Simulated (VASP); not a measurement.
# AlCo (Pm-3m) in VASP: vibrations by perturbation theory with PBE

Aim: the vibrations by perturbation theory of AlCo with PBE.

Program: VASP 6.6.1. These are calculated values, not measurements. Logs are shortened: lines on timing, memory, paths and dates and some standing lists are left out, and cuts for length are marked.

## Step 1: The cell of the first run

It takes space group Pm-3m (No. 221, cubic). The conventional cell has a = 2.854 Å, b = 2.854 Å, c = 2.854 Å, α = 90.00°, β = 90.00°, γ = 90.00°. Al (site symmetry m-3m) has 8 Co at 2.47 Å and 6 Al at 2.85 Å within 3.3 Å. Within 3.3 Å of Co (site symmetry m-3m) lie 8 Al at 2.47 Å and 6 Co at 2.85 Å.

## Step 2: Vibrations by perturbation theory, PBE

INCAR reads:

```
PREC = Accurate
ENCUT = 520
EDIFF = 1E-8
ISMEAR = -1
SIGMA = 0.15
LREAL = F
LASPH = T
NELM = 60
ALGO = Fast
ISIF = 2
LWAVE = F
LCHARG = F
GGA = PE
IBRION = 8
NSW = 1
```

KPOINTS reads:

```
Automatic mesh
0
Gamma
  20 20 20
```

POSCAR reads:

```
AlCo
1.0
    2.8541838283      0.0000000000      0.0000000000
    0.0000000000      2.8541838283      0.0000000000
    0.0000000000      0.0000000000      2.8541838283
Al Co
1 1
Direct
    0.0000000000      0.0000000000      0.0000000000
    0.5000000000      0.5000000000      0.5000000000
```

Potentials or basis: VASP PAW PBE potentials, release 64 (Al, Co).

Launch:

```
cat potpaw_PBE.64/Al/POTCAR potpaw_PBE.64/Co/POTCAR > POTCAR
mpirun -np 1 vasp_std > vasp.out
```

OUTCAR:

```text
PREC = Accurate
   ENCUT = 520
   EDIFF = 1E-8
   ISMEAR = -1
   LREAL = F
   LASPH = T
   NELM = 60
   ISIF = 2
   GGA = PE
   IBRION = 8
   NSW = 1

 ion  position               nearest neighbor table
   1  0.000  0.000  0.000-   2 2.47   2 2.47   2 2.47   2 2.47   2 2.47   2 2.47   2 2.47   2 2.47

   2  0.500  0.500  0.500-   1 2.47   1 2.47   1 2.47   1 2.47   1 2.47   1 2.47   1 2.47   1 2.47

  LATTYP: Found a simple cubic cell.
 ALAT       =     2.8541838283

  Lattice vectors:

 A1 = (   2.8541838283,   0.0000000000,   0.0000000000)
 A2 = (   0.0000000000,   2.8541838283,   0.0000000000)
 A3 = (   0.0000000000,   0.0000000000,   2.8541838283)

Analysis of symmetry for initial positions (statically):
=====================================================================
 Subroutine PRICEL returns:
 Original cell was already a primitive cell.

 Routine SETGRP: Setting up the symmetry group for a
 simple cubic supercell.

 Subroutine GETGRP returns: Found 48 space group operations
 (whereof 48 operations were pure point group operations)
 out of a pool of 48 trial point group operations.

The static configuration has the point symmetry O_h .

Analysis of symmetry for dynamics (positions and initial velocities):
=====================================================================
 Subroutine PRICEL returns:
 Original cell was already a primitive cell.

 Routine SETGRP: Setting up the symmetry group for a
 simple cubic supercell.

 Subroutine GETGRP returns: Found 48 space group operations
 (whereof 48 operations were pure point group operations)
 out of a pool of 48 trial point group operations.

The dynamic configuration has the point symmetry O_h .

 Subroutine INISYM returns: Found 48 space group operations
 (whereof 48 operations are pure point group operations),
 and found     1 'primitive' translations

----------------------------------------------------------------------------------------

                                     Primitive cell

  volume of cell :      23.2512

  direct lattice vectors                    reciprocal lattice vectors
     2.854183828  0.000000000  0.000000000     0.350362857  0.000000000  0.000000000
     0.000000000  2.854183828  0.000000000     0.000000000  0.350362857  0.000000000
     0.000000000  0.000000000  2.854183828     0.000000000  0.000000000  0.350362857

  length of vectors
     2.854183828  2.854183828  2.854183828     0.350362857  0.350362857  0.350362857

  position of ions in fractional coordinates (direct lattice)
     0.000000000  0.000000000  0.000000000
     0.500000000  0.500000000  0.500000000

  ion indices of the primitive-cell ions
   primitive index   ion index
                 1           1
                 2           2

----------------------------------------------------------------------------------------

 KPOINTS: Automatic mesh

Automatic generation of k-mesh.
 Grid dimensions read from file:
 generate k-points for:   20   20   20

 Generating k-lattice:

  Cartesian coordinates                     Fractional coordinates (reciprocal lattice)
     0.017518143  0.000000000  0.000000000     0.050000000  0.000000000  0.000000000
     0.000000000  0.017518143  0.000000000     0.000000000  0.050000000  0.000000000
     0.000000000  0.000000000  0.017518143     0.000000000  0.000000000  0.050000000

  Length of vectors
     0.017518143  0.017518143  0.017518143

[... 82 lines left out ...]
   LEPSILON=     F    determine dielectric tensor
   LRPA    =     F    only Hartree local field effects (RPA)
 non-spin polarized calculation
 RMM-DIIS sequential band-by-band and
  energy-cutoff  :      520.00
  volume of cell :       23.25
 maximum number of plane-waves:       647
 NGX is ok and might be reduce to    24
   NGX = 11   NGY = 11   NGZ = 11

--------------------------------------- Ionic step        1  -------------------------------------------

 number of electron      11.9999996 magnetization

 Free energy of the ion-electron system (eV)
  ---------------------------------------------------
  ext. energy  EPLUGINS =         0.00000000
  ---------------------------------------------------
  free energy    TOTEN  =       -12.02177081 eV

  energy without entropy =      -11.95148409  energy(sigma->0) =      -11.98662745

 E-fermi :  10.4326     XC(G=0): -12.2437

 val. band max:       10.4234110765   @ k =   0.5000   0.4000   0.0500
 cond. band min:      10.4398510073   @ k =   0.4000   0.4000   0.4000
 fundamental gap:      0.0164399308
 Fermi energy:        10.4325637227

 k-point     1 :       0.0000    0.0000    0.0000
  band No.  band energies     occupation
      1      -0.5286      2.00000
      2       7.5778      2.00000
      3       7.5778      2.00000
      4       9.6792      1.98691
      5       9.6792      1.98691
      6       9.6792      1.98691
      7      16.4591      0.00000
      8      16.4591      0.00000
      9      16.4591      0.00000
     10      19.2329      0.00000
[... 287 lines left out ...]
 k-point    24 :       0.2000    0.1000    0.0000
  band No.  band energies     occupation
      1       0.4037      2.00000
      2       7.4397      2.00000
      3       7.7646      2.00000
      4       9.2120      1.99942
      5       9.3517      1.99852
      6       9.6292      1.99060
      7      13.0090      0.00000
      8      15.8349      0.00000
      9      17.6996      0.00000
     10      20.0737      0.00000

 [... further k-points ...]

------------------------ aborting loop because EDIFF is reached ----------------------------------------

  FORCE on cell =-STRESS in cart. coord.  units (eV):
  Direction    XX          YY          ZZ          XY          YZ          ZX
  --------------------------------------------------------------------------------------
  -------------------------------------------------------------------------------------
  Total       -0.0099621     -0.0099621     -0.0099621     -0.0000000     -0.0000000      0.0000000
  in kB       -0.6864596     -0.6864596     -0.6864596     -0.0000000     -0.0000000      0.0000000
  external PRESSURE =      -0.6864596 kB  Pullay stress =       0.0000000 kB

 VOLUME and BASIS-vectors are now :
 -----------------------------------------------------------------------------
  energy-cutoff  :      520.00
  volume of cell :       23.25
      direct lattice vectors                 reciprocal lattice vectors
     2.854183828  0.000000000  0.000000000     0.350362857  0.000000000  0.000000000
     0.000000000  2.854183828  0.000000000     0.000000000  0.350362857  0.000000000
     0.000000000  0.000000000  2.854183828     0.000000000  0.000000000  0.350362857

 POSITION                                       TOTAL-FORCE (eV/Angst)
 -----------------------------------------------------------------------------------
      0.00000      0.00000      0.00000         0.000000      0.000000      0.000000
      1.42709      1.42709      1.42709         0.000000      0.000000      0.000000
 -----------------------------------------------------------------------------------
    total drift:                                0.000000      0.000000     -0.000000

  FREE ENERGIE OF THE ION-ELECTRON SYSTEM (eV)
  ---------------------------------------------------
  free  energy   TOTEN  =       -12.0217708052 eV

  energy  without entropy=      -11.9514840878  energy(sigma->0) =      -11.98662745

[... ionic steps 2 to 3 ...]

--------------------------------------- Ionic step        4  -------------------------------------------

------------------------ aborting loop because EDIFF is reached ----------------------------------------

[... ionic steps 5 to 6 ...]

--------------------------------------- Ionic step        7  -------------------------------------------

 Free energy of the ion-electron system (eV)
  ---------------------------------------------------
  ---------------------------------------------------
  free energy    TOTEN  =        -0.16759871 eV

  energy without entropy =       -0.16759871

------------------------ aborting loop because EDIFF is reached ----------------------------------------

 INTERNAL STRAIN TENSOR  FOR ION    2  DIRECTION 1   (eV/Angst):
 -----------------------------------------------------------------------------
     0.02751  0.00000 -0.00000
     0.00000  0.01149  0.00000
    -0.00000  0.00000  0.01149

 INTERNAL STRAIN TENSOR FOR ION    2 for displacements in x,y,z  (eV/Angst):
          X           Y           Z          XY          YZ          ZX
  --------------------------------------------------------------------------------
  x     0.00000     0.00000     0.00000     0.00000     0.00000     0.00000
  y     0.00000     0.00000     0.00000     0.00000     0.00000     0.00000
  z     0.00000     0.00000     0.00000     0.00000     0.00000     0.00000

 SECOND DERIVATIVES (NOT SYMMETRIZED)
 ------------------------------------
               1X          1Y          1Z          2X          2Y          2Z
  1X    -7.226306    0.000000   -0.000000    7.226306   -0.000000    0.000000
  1Y     0.000000   -7.226306    0.000000   -0.000000    7.226306   -0.000000
  1Z    -0.000000   -0.000000   -7.226306    0.000000    0.000000    7.226306
  2X     7.225264   -0.000000   -0.000000   -7.225264    0.000000    0.000000
  2Y    -0.000000    7.225264    0.000000    0.000000   -7.225264   -0.000000
  2Z     0.000000    0.000000    7.225264   -0.000000   -0.000000   -7.225264

 Eigenvectors and eigenvalues of the dynamical matrix
 ----------------------------------------------------

   1 f  =    9.768385 THz    61.376571 2PiTHz  325.838240 cm-1    40.398775 meV
             X         Y         Z           dx          dy          dz
      0.000000  0.000000  0.000000     0.828242    0.000000   -0.000000
      1.427092  1.427092  1.427092    -0.560371    0.000000    0.000000
[... 21 lines left out ...]
   6 f/i=    0.000327 THz     0.002054 2PiTHz    0.010904 cm-1     0.001352 meV
             X         Y         Z           dx          dy          dz
      0.000000  0.000000  0.000000    -0.000000   -0.000000   -0.560371
      1.427092  1.427092  1.427092     0.000000    0.000000   -0.828242

--------------------------------------------------------------------------------------------------------

 ELASTIC MODULI CONTR FROM IONIC RELAXATION (kBar)
 Direction    XX          YY          ZZ          XY          YZ          ZX
 --------------------------------------------------------------------------------
 XX           0.0000      0.0000      0.0000      0.0000      0.0000      0.0000
 YY           0.0000      0.0000      0.0000      0.0000      0.0000      0.0000
 ZZ           0.0000      0.0000      0.0000      0.0000      0.0000      0.0000
 XY           0.0000      0.0000      0.0000      0.0000      0.0000      0.0000
 YZ           0.0000      0.0000      0.0000      0.0000      0.0000      0.0000
 ZX           0.0000      0.0000      0.0000      0.0000      0.0000      0.0000
 --------------------------------------------------------------------------------
```

Wall time 5.4 min (1 thread of Intel Xeon 8259CL, shared host); peak memory 0.5 GiB.

What came out:

| Quantity | Value |
| --- | --- |
| Highest phonon frequency at Γ | 326 cm⁻¹ |

Phonon frequencies in cm⁻¹ (negative: imaginary):
```
              q point        frequencies
(0.000, 0.000, 0.000)  0 0 0 326 326 326
```

Caveat: the run has no spin polarisation. Spin polarisation is off, so any magnetic state and its effect on volume and gap are missing.
